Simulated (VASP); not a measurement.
# Na4BI (Immm) in VASP: a series of runs

Runs on Na4BI. Level: PBE. Tasks: relaxation of cell and atoms.

Everything below comes from runs of VASP 6.6.1. Logs are shortened: lines on timing, memory, paths and dates and some standing lists are left out, and cuts for length are marked.

## 1. The cell of the first run

It takes space group Immm (No. 71, orthorhombic). The conventional cell has a = 6.681 Å, b = 6.752 Å, c = 7.083 Å, α = 90.00°, β = 90.00°, γ = 90.00°. Na (site symmetry m) has 1 B at 2.46 Å and 2 Na at 2.71 to 2.79 Å and 1 I at 2.95 Å within 3.2 Å. Within 3.2 Å of B (site symmetry mmm) lie 4 Na at 2.46 Å. Within 3.9 Å of I (site symmetry mmm) lie 12 Na at 2.95 to 3.86 Å and 2 B at 3.54 Å.

The cell was generated, and may not be a known phase.

## 2. Relaxation of cell and atoms, PBE

INCAR

```
SYSTEM = Na4BI
PREC     = Accurate       ! precision mode
ENCUT    = 600            ! plane-wave cutoff, eV
EDIFF    = 1E-6           ! SCF threshold, eV
ISMEAR   = 0              ! smearing method
SIGMA    = 0.1            ! smearing width, eV
LREAL    = .False.        ! projectors in reciprocal space
LASPH    = .True.         ! aspherical terms in the spheres
NELM     = 60             ! most SCF steps
ALGO     = Normal         ! electronic algorithm
ISIF     = 3              ! what is computed and relaxed
LWAVE    = .False.        ! write WAVECAR
LCHARG   = .False.        ! write CHGCAR
GGA      = PE             ! functional
IBRION   = 2              ! ionic algorithm
NSW      = 90             ! ionic steps
EDIFFG   = -0.04          ! ionic threshold
```

KPOINTS

```
Automatic mesh
0
Gamma
  4 4 4
  0 0 0
```

POSCAR

```
Na4BI
1.0
   -3.3404758500      3.3760448000      3.5416319400
    3.3404758500     -3.3760448000      3.5416319400
    3.3404758500      3.3760448000     -3.5416319400
Na B I
4 1 1
Direct
    0.4962757400      0.1967492200      0.2995265200
    0.1027773000      0.8032507800      0.2995265200
    0.8972227000      0.1967492200      0.7004734800
    0.5037242600      0.8032507800      0.7004734800
    0.0000000000      0.0000000000      0.0000000000
    0.5000000000      0.5000000000      0.0000000000
```

Potentials or basis: VASP PAW PBE potentials, release 64 (Na_pv, B, I).

Run with:

```console
$ cat potpaw_PBE.64/Na_pv/POTCAR potpaw_PBE.64/B/POTCAR potpaw_PBE.64/I/POTCAR > POTCAR
$ mpirun -np 1 vasp_std > vasp.out
```

OUTCAR:

```text
SYSTEM = Na4BI
   PREC = Accurate
   ENCUT = 600
   EDIFF = 1E-6
   ISMEAR = 0
   LREAL = .False.
   LASPH = .True.
   NELM = 60
   ISIF = 3
   GGA = PE
   IBRION = 2
   NSW = 90
   EDIFFG = -0.04

 ion  position               nearest neighbor table
   1  0.496  0.197  0.300-   5 2.46   3 2.71   2 2.79   6 2.95
   2  0.103  0.803  0.300-   5 2.46   4 2.71   1 2.79   6 2.95
   3  0.897  0.197  0.700-   5 2.46   1 2.71   4 2.79   6 2.95
   4  0.504  0.803  0.700-   5 2.46   2 2.71   3 2.79   6 2.95
   5  0.000  0.000  0.000-   1 2.46   2 2.46   3 2.46   4 2.46
   6  0.500  0.500  0.000-   2 2.95   1 2.95   4 2.95   3 2.95

  LATTYP: Found a body centered orthorhombic cell.
 ALAT       =     6.6809517000
 B/A-ratio  =     1.0106478692
 C/A-ratio  =     1.0602177950

  Lattice vectors:

 A1 = (  -3.3404758500,   3.3760448000,   3.5416319400)
 A2 = (   3.3404758500,  -3.3760448000,   3.5416319400)
 A3 = (   3.3404758500,   3.3760448000,  -3.5416319400)

Analysis of symmetry for initial positions (statically):
=====================================================================
 Subroutine PRICEL returns:
 Original cell was already a primitive cell.

 Routine SETGRP: Setting up the symmetry group for a
 body centered orthorhombic supercell.

 Subroutine GETGRP returns: Found  8 space group operations
 (whereof  8 operations were pure point group operations)
 out of a pool of  8 trial point group operations.

The static configuration has the point symmetry D_2h.

Analysis of symmetry for dynamics (positions and initial velocities):
=====================================================================
 Subroutine PRICEL returns:
 Original cell was already a primitive cell.

 Routine SETGRP: Setting up the symmetry group for a
 body centered orthorhombic supercell.

 Subroutine GETGRP returns: Found  8 space group operations
 (whereof  8 operations were pure point group operations)
 out of a pool of  8 trial point group operations.

The dynamic configuration has the point symmetry D_2h.

 Subroutine INISYM returns: Found  8 space group operations
 (whereof  8 operations are pure point group operations),
 and found     1 'primitive' translations

----------------------------------------------------------------------------------------

                                     Primitive cell

  volume of cell :     159.7644

  direct lattice vectors                    reciprocal lattice vectors
    -3.340475850  3.376044800  3.541631940     0.000000000  0.148102300  0.141177855
     3.340475850 -3.376044800  3.541631940     0.149679274  0.000000000  0.141177855
     3.340475850  3.376044800 -3.541631940     0.149679274  0.148102300  0.000000000

  length of vectors
     5.924492737  5.924492737  5.924492737     0.204610552  0.205754883  0.210566323

  position of ions in fractional coordinates (direct lattice)
     0.496275740  0.196749220  0.299526520
     0.102777300  0.803250780  0.299526520
     0.897222700  0.196749220  0.700473480
     0.503724260  0.803250780  0.700473480
     0.000000000  0.000000000  0.000000000
     0.500000000  0.500000000  0.000000000

  ion indices of the primitive-cell ions
   primitive index   ion index
                 1           1
                 2           2
                 3           3
                 4           4
                 5           5
                 6           6

----------------------------------------------------------------------------------------

 KPOINTS: Automatic mesh

Automatic generation of k-mesh.
 Grid dimensions read from file:
 generate k-points for:    4    4    4

 Generating k-lattice:

  Cartesian coordinates                     Fractional coordinates (reciprocal lattice)
     0.000000000  0.037025575  0.035294464     0.250000000  0.000000000  0.000000000
     0.037419818  0.000000000  0.035294464     0.000000000  0.250000000  0.000000000
     0.037419818  0.037025575  0.000000000     0.000000000  0.000000000  0.250000000

  Length of vectors
     0.051152638  0.051438721  0.052641581

  Shift w.r.t. Gamma in fractional coordinates (k-lattice)
     0.000000000  0.000000000  0.000000000

 Subroutine IBZKPT returns following result:
 ===========================================

 Found     18 irreducible k-points:

 Following reciprocal coordinates:
            Coordinates               Weight
  0.000000  0.000000  0.000000      1.000000
  0.250000 -0.000000  0.000000      4.000000
  0.500000 -0.000000  0.000000      2.000000
 -0.000000  0.250000  0.000000      4.000000
  0.250000  0.250000  0.000000      8.000000
  0.500000  0.250000  0.000000      8.000000
[... 10 lines left out ...]
 -0.250000 -0.250000  0.250000      2.000000
  0.500000  0.500000  0.500000      1.000000
   k-points           NKPTS =     18   k-points in BZ     NKDIM =     18   number of bands    NBANDS=     23
   number of dos      NEDOS =    301   number of ions     NIONS =      6
   total plane-waves  NPLWV = 110592
   dimension x,y,z NGX =    48 NGY =   48 NGZ =   48
   dimension x,y,z NGXF=    96 NGYF=   96 NGZF=   96
   ions per type =               4   1   1
   NGX,Y,Z   is equivalent  to a cutoff of  13.47, 13.47, 13.47 a.u.
   NGXF,Y,Z  is equivalent  to a cutoff of  26.94, 26.94, 26.94 a.u.
 SYSTEM =  Na4BI
   PREC   = accura    normal or accurate (medium, high low for compatibility)
   ISTART =      0    job   : 0-new  1-cont  2-samecut
   ICHARG =      2    charge: 1-file 2-atom 10-const
   ISPIN  =      1    spin polarized calculation?
   LNONCOLLINEAR =      F non collinear calculations
   LSORBIT =      F    spin-orbit coupling
   LASPH  =      T    aspherical Exc in radial PAW
   ENCUT  =  600.0 eV  44.10 Ry    6.64 a.u.  11.83 11.83 11.83*2*pi/ulx,y,z
   NELM   =     60;   NELMIN=  2; NELMDL= -5     # of ELM steps
   EDIFF  = 0.1E-05   stopping-criterion for ELM
   LREAL  =      F    real-space projection
   EDIFFG = -.4E-01   stopping-criterion for IOM
   NSW    =     90    number of steps for IOM
   IBRION =      2    ionic relax: 0-MD 1-quasi-New 2-CG
   NFREE  =      1    steps in history (QN), initial steepest desc. (CG)
   ISIF   =      3    stress and relaxation
   ISYM   =      2    0-nonsym 1-usesym 2-fastsym
   POTIM  = 0.5000    time-step for ionic-motion
   TEBEG  =    0.0;   TEEND  =   0.0 temperature during run
   PSTRESS=    0.0 pullay stress
   NELECT =      38.0000    total number of electrons
   NUPDOWN=      -1.0000    fix difference up-down
   EMIN   =  10.00;   EMAX   =-10.00  energy-range for DOS
   EFERMI =   0.00;   METHOD = LEGACY
   ISMEAR =     0;   SIGMA  =   0.10  broadening in eV -4-tet -1-fermi 0-gaus
   EFERMI_NEDOS =   21; number of points for ismear=-14 and -15
   IALGO  =     38    algorithm
   IMIX   =      4    mixing-type and parameters
     AMIX     =   0.40;   BMIX     =  1.00
     AMIX_MAG =   1.60;   BMIX_MAG =  1.00
  volume/ion in A,a.u.               =      26.63       179.69
  Fermi-wavevector in a.u.,A,eV,Ry     =   1.014322  1.916792 13.998355  1.028850
  Thomas-Fermi vector in A             =   2.147543
   LORBIT       =      0    0 simple, 1 ext, 2 COOP (PROOUT), +10 PAW based schemes
   GGA     = PE    functional components
   LHFCALC =     F    Hartree Fock is set to
   AEXX    =    0.0000 exact exchange contribution
   IVDW    =     0    specifies the selected vdW correction
   LEPSILON=     F    determine dielectric tensor
   LRPA    =     F    only Hartree local field effects (RPA)
 conjugate gradient relaxation of ions
 non-spin polarized calculation
 Gauss-broadening in eV      SIGMA  =   0.10
  energy-cutoff  :      600.00
  volume of cell :      159.76
 maximum number of plane-waves:      5354
   NGX = 23   NGY = 23   NGZ = 23

--------------------------------------- Ionic step        1  -------------------------------------------

 number of electron      38.0000008 magnetization

 Free energy of the ion-electron system (eV)
  ---------------------------------------------------
  ext. energy  EPLUGINS =         0.00000000
  ---------------------------------------------------
  free energy    TOTEN  =        -9.97457144 eV

  energy without entropy =       -9.95174442  energy(sigma->0) =       -9.96315793

------------------------ aborting loop because EDIFF is reached ----------------------------------------

  FORCE on cell =-STRESS in cart. coord.  units (eV):
  Direction    XX          YY          ZZ          XY          YZ          ZX
  --------------------------------------------------------------------------------------
  -------------------------------------------------------------------------------------
  Total       -0.7541611      9.0196422      5.4964585      0.0000000      0.0000000      0.0000000
  in kB       -7.5630110     90.4523671     55.1205552      0.0000000      0.0000000      0.0000000
  external PRESSURE =      46.0033038 kB  Pullay stress =       0.0000000 kB
[... 101 lines left out ...]
  FREE ENERGIE OF THE ION-ELECTRON SYSTEM (eV)
  ---------------------------------------------------
  free  energy   TOTEN  =       -10.8040437232 eV

  energy  without entropy=      -10.7844562242  energy(sigma->0) =      -10.79424997

[... ionic steps 4 to 36 ...]

--------------------------------------- Ionic step       37  -------------------------------------------

 number of electron      38.0000008 magnetization

------------------------ aborting loop because EDIFF is reached ----------------------------------------

  FORCE on cell =-STRESS in cart. coord.  units (eV):
  Direction    XX          YY          ZZ          XY          YZ          ZX
  --------------------------------------------------------------------------------------
  -------------------------------------------------------------------------------------
  Total       -0.2385947      0.0058939     -0.2484442      0.0000000      0.0000000      0.0000000
  in kB       -2.2833096      0.0564035     -2.3775672      0.0000000      0.0000000      0.0000000
  external PRESSURE =      -1.5348245 kB  Pullay stress =       0.0000000 kB
[... 65 lines left out ...]
  energy  without entropy=      -11.6338343282  energy(sigma->0) =      -11.63862842

--------------------------------------- Ionic step       39  -------------------------------------------

 number of electron      37.9999998 magnetization

 Free energy of the ion-electron system (eV)
  ---------------------------------------------------
  ext. energy  EPLUGINS =         0.00000000
  ---------------------------------------------------
  free energy    TOTEN  =       -11.64703912 eV

  energy without entropy =      -11.63862890  energy(sigma->0) =      -11.64283401

 E-fermi :   2.1752     XC(G=0):  -7.6153

 val. band max:        2.0717538785   @ k =  -0.2500   0.2500   0.2500
 cond. band min:       2.2284611117   @ k =   0.5000  -0.2500   0.2500
 fundamental gap:      0.1567072332
 Fermi energy:         2.1751788266

 k-point     1 :       0.0000    0.0000    0.0000
  band No.  band energies     occupation
      1     -22.7597      2.00000
      2     -22.7233      2.00000
      3     -22.7025      2.00000
      4     -22.6957      2.00000
      5     -22.6609      2.00000
      6     -22.6332      2.00000
[... 490 lines left out ...]
  FREE ENERGIE OF THE ION-ELECTRON SYSTEM (eV)
  ---------------------------------------------------
  free  energy   TOTEN  =       -11.6470391243 eV

  energy  without entropy=      -11.6386289001  energy(sigma->0) =      -11.64283401

 reached required accuracy - stopping structural energy minimisation
```

It took 42 min on 1 thread of Oxide Virtual Turin-like, shared host; peak memory 0.36 GiB.

What came out:

| Quantity | Value |
| --- | --- |
| Free energy | -11.6470 eV |
| Relaxed volume | 27.68 Å³/atom |
| Relaxed cell | a = 6.942 Å, b = 6.942 Å, c = 6.942 Å, α = 145.33°, β = 73.69°, γ = 117.28° |
| Space group after relaxing (to 0.1 Å) | Immm (No. 71) |
| Energy gained by relaxing | 278.7 meV/atom |
| Ionic steps | 39 |
| Pressure after relaxing | -0.1 GPa |
| Largest force after relaxing | 0.036 eV/Å |
| Band gap on the k mesh | zero (bands 19 and 20 overlap by 0.99 eV) |

Forces in eV/Å, atoms in the order of the input:
```
Na   0.000 -0.031  0.019
Na   0.000 -0.031 -0.019
Na   0.000  0.031  0.019
Na   0.000  0.031 -0.019
B    0.000  0.000  0.000
I    0.000  0.000  0.000
```

Stress tensor (GPa, compression positive):
```
-0.03  0.00  0.00
 0.00 -0.14  0.00
 0.00  0.00 -0.12
```

Step by step:
```csv
step,energy change (eV),largest force (eV/Å),pressure (GPa),volume (Å³)
1,0.0000,0.6760,4.60,159.76
2,-0.6644,0.4487,1.32,177.84
3,-0.8295,0.3870,-0.10,190.92
4,-0.8455,0.3721,-0.49,196.02
5,-0.8461,0.3686,-0.60,197.25
6,-0.9047,0.3028,-0.56,194.49
7,-1.0134,0.1576,-0.25,186.08
8,-0.8765,0.3592,1.17,168.81
9,-1.0240,0.1564,0.02,182.18
10,-1.0340,0.1278,0.01,181.95
11,-1.0512,0.0860,-0.01,181.29
12,-1.0535,0.0962,-0.03,180.95
13,-1.0653,0.0840,-0.10,180.12
14,-1.0728,0.0670,-0.16,178.94
15,-1.0862,0.0548,-0.10,174.50
16,-1.1087,0.0473,0.28,161.49
17,-1.1176,0.0566,0.13,160.75
18,-1.1322,0.0922,-0.11,158.67
19,-1.1725,0.1797,-0.14,153.74
20,-1.2932,0.4322,2.20,140.85
21,-1.2950,0.4350,2.24,140.81
22,-1.2995,0.4439,2.36,140.70
23,-1.3043,0.4650,2.62,140.45
24,-1.2936,0.5215,3.25,139.85
25,-1.3039,0.4790,2.76,140.32
26,-1.3119,0.4742,2.74,140.58
27,-1.3353,0.4611,2.65,141.37
28,-1.3794,0.4356,2.51,142.95
29,-1.4573,0.3859,2.30,146.07
30,-1.5676,0.3121,1.87,152.21
31,-1.5172,0.3528,0.81,164.03
32,-1.5947,0.3083,1.51,156.76
33,-1.5944,0.3081,1.42,157.83
34,-1.6240,0.2507,1.02,159.93
35,-1.6633,0.1301,0.11,165.22
36,-1.6667,0.0989,-0.10,166.97
37,-1.6668,0.0917,-0.15,167.42
38,-1.6689,0.0761,-0.13,167.05
39,-1.6725,0.0364,-0.10,166.06
```

Final structure:
```
Na B I
1.0
    -2.06847    5.55552    3.61272
     2.06847   -5.55552    3.61272
     2.06847    5.55552   -3.61272
Na B I
4 1 1
Direct
  0.66333 0.29464 0.36869
  0.07405 0.70536 0.36869
  0.92595 0.29464 0.63131
  0.33667 0.70536 0.63131
  0.00000 0.00000 0.00000
  0.50000 0.50000 0.00000
```

Levels at points of the mesh, in eV from the Fermi level:
| k point | band 17 | band 18 | band 19 | band 20 | band 21 | band 22 |
| --- | --- | --- | --- | --- | --- | --- |
| (0.00, 0.00, 0.00) | -3.00 | -0.84 | -0.47 | 0.69 | 1.04 | 1.28 |
| (0.50, 0.00, 0.00) | -3.00 | -1.59 | -0.43 | 0.73 | 1.19 | 1.60 |
| (0.00, 0.50, 0.00) | -3.17 | -1.57 | -0.27 | 0.12 | 2.03 | 2.07 |
| (0.50, 0.50, 0.00) | -3.87 | -1.25 | 0.08 | 0.59 | 1.36 | 1.71 |
| (0.50, 0.50, 0.50) | -3.01 | -1.00 | 0.80 | 1.28 | 1.59 | 2.29 |

Caveat: a cell axis changed by over 15 % at a fixed basis, so the end point is rough; spin-orbit coupling is left out, which moves the levels of the heavy elements.

## 3. Relaxation of cell and atoms, PBE

This run uses another cell than the first one, of 29.40 Å³/atom.

INCAR

```
PREC = Accurate
ENCUT = 600
EDIFF = 1E-6
ISMEAR = 0
SIGMA = 0.1
LREAL = F
LASPH = T
NELM = 100
ALGO = Normal
ISIF = 3
LWAVE = F
LCHARG = F
GGA = PE
IBRION = 2
NSW = 90
EDIFFG = -0.04
```

KPOINTS

```
Automatic mesh
0
Gamma
  6 6 6
```

POSCAR

```
Na4BI
1.0
   -2.0273141107      3.5989255641      6.0434809196
    2.0273141107     -3.5989255641      6.0434809196
    2.0273141107      3.5989255641     -6.0434809196
Na B I
4 1 1
Direct
    0.0808317635      0.3742728026      0.7065589609
    0.6677138417      0.3742728026      0.2934410391
    0.3322861583      0.6257271974      0.7065589609
    0.9191682365      0.6257271974      0.2934410391
    0.0000000000      0.0000000000      0.0000000000
    0.5000000000      0.0000000000      0.5000000000
```

Potentials or basis: VASP PAW PBE potentials, release 64 (Na_pv, B, I).

Run with:

```console
$ cat potpaw_PBE.64/Na_pv/POTCAR potpaw_PBE.64/B/POTCAR potpaw_PBE.64/I/POTCAR > POTCAR
$ mpirun -np 1 vasp_std > vasp.out
```

Run time: 58 min. Hardware: 1 thread of Oxide Virtual Turin-like, shared host; peak memory 0.62 GiB.

Results (log left out):

| Property | Result |
| --- | --- |
| Free energy | -11.9475 eV |
| Relaxed volume | 30.41 Å³/atom |
| Relaxed cell | a = 7.764 Å, b = 7.764 Å, c = 7.764 Å, α = 151.87°, β = 123.43°, γ = 64.35° |
| Space group after relaxing (to 0.1 Å) | Immm (No. 71) |
| Energy gained by relaxing | 19.1 meV/atom |
| Ionic steps | 11 |
| Pressure after relaxing | 0.1 GPa |
| Largest force after relaxing | 0.036 eV/Å |
| Band gap on the k mesh | zero (bands 19 and 20 overlap by 0.84 eV) |

Forces on the atoms (eV/Å):
```
Na   0.000  0.023  0.028
Na   0.000 -0.023  0.028
Na   0.000  0.023 -0.028
Na   0.000 -0.023 -0.028
B    0.000  0.000  0.000
I    0.000  0.000  0.000
```

Stress tensor (GPa, compression positive):
```
 0.15  0.00  0.00
 0.00  0.19  0.00
 0.00  0.00 -0.02
```

The path:
| step | energy change (eV) | largest force (eV/Å) | pressure (GPa) | volume (Å³) |
| --- | --- | --- | --- | --- |
| 1 | 0.0000 | 0.0890 | -0.02 | 176.38 |
| 2 | -0.0344 | 0.0567 | -0.01 | 176.24 |
| 3 | -0.0887 | 0.0488 | 0.13 | 175.61 |
| 4 | -0.0910 | 0.0781 | 0.17 | 175.36 |
| 5 | -0.0911 | 0.0735 | 0.17 | 175.39 |
| 6 | -0.0961 | 0.0747 | 0.11 | 176.72 |
| 7 | -0.1056 | 0.0847 | -0.06 | 180.71 |
| 8 | -0.1016 | 0.1236 | -0.37 | 188.66 |
| 9 | -0.1079 | 0.0943 | -0.18 | 183.49 |
| 10 | -0.1127 | 0.0635 | -0.03 | 182.96 |
| 11 | -0.1144 | 0.0365 | 0.11 | 182.45 |

Final structure:
```
CELL_PARAMETERS angstrom
-1.88656 3.67902 6.57179
1.88656 -3.67902 6.57179
1.88656 3.67902 -6.57179
ATOMIC_POSITIONS crystal
Na 0.08489 0.37810 0.70678
Na 0.67132 0.37810 0.29322
Na 0.32868 0.62189 0.70678
Na 0.91511 0.62190 0.29322
B 0.00000 0.00000 0.00000
I 0.50000 0.00000 0.50000
```

Levels at points of the mesh, in eV from the Fermi level:
```
           k point  band 15  band 16  band 17  band 18  band 19  band 20  band 21  band 22  band 23
(0.00, 0.00, 0.00)    -4.64    -4.27    -2.08    -1.24    -0.90     0.58     0.67     1.76     2.86
(0.50, 0.00, 0.00)    -4.32    -3.71    -2.08    -1.71    -0.77    -0.07     0.72     1.71     3.34
(0.00, 0.50, 0.00)    -4.95    -3.90    -3.59    -1.41     0.04     0.84     1.21     2.05     2.14
(0.50, 0.50, 0.00)    -5.22    -3.57    -3.10    -1.63    -0.13     0.12     1.85     1.94     2.01
(0.50, 0.50, 0.50)    -4.67    -4.47    -2.08    -1.47     0.50     1.05     1.41     1.67     1.76
```

Caveat: spin-orbit coupling is left out, which moves the levels of the heavy elements.

The gap in the log of VASP goes by the Fermi energy; the results here count the filled bands.